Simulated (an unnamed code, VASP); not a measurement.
**Ga3H: VASP beside the unnamed code**

```
Ga H
1.0
     0.00000    3.13155    3.13155
     3.13155    0.00000    3.13155
     3.13155    3.13155    0.00000
Ga H
3 1
Cartesian
  0.0000 0.0000 0.0000
  1.5658 1.5658 1.5658
  4.6973 4.6973 4.6973
  3.1315 3.1315 3.1315
```

Alike in both runs: functional PBE; k mesh 12 × 12 × 12; occupations gaussian, width 0.1 eV; no spin polarisation.

The unnamed code relaxed the structure, and its values are those at the end. VASP's run is a single point on that final structure, the one shown.

```csv
,VASP,unnamed code
version,VASP 6.6.1,unnamed code
potentials or method,"VASP PAW PBE potentials, release 64 (Ga_d, H)","scalar-relativistic, plane waves, PAW"
plane-wave cutoff (eV),520,420
valence electrons in the cell,40,40
```

|  | VASP | unnamed code | unnamed code less VASP |
| --- | --- | --- | --- |
| gap on the k mesh at the Fermi level (eV) | none | none | - |
| pressure (GPa) | 0.0 | 0.0 | -0.08 |

A gap of «none» marks a metal or a gap that the smearing closes.

Time and hardware:

- unnamed code: 41 s of wall time on 1 thread of an Arm Neoverse N1, started by `dft run input.yaml --threads 1 --pin off --max-ram 2560MiB --backend cpu --events-out ev --progress --plain --runs-dir out`.

Each time is that of a single run on a shared host, so it is rough. The unnamed code's time covers its whole relaxation, of 3 steps. The unnamed code was a development build. These times show the scale of the cost.
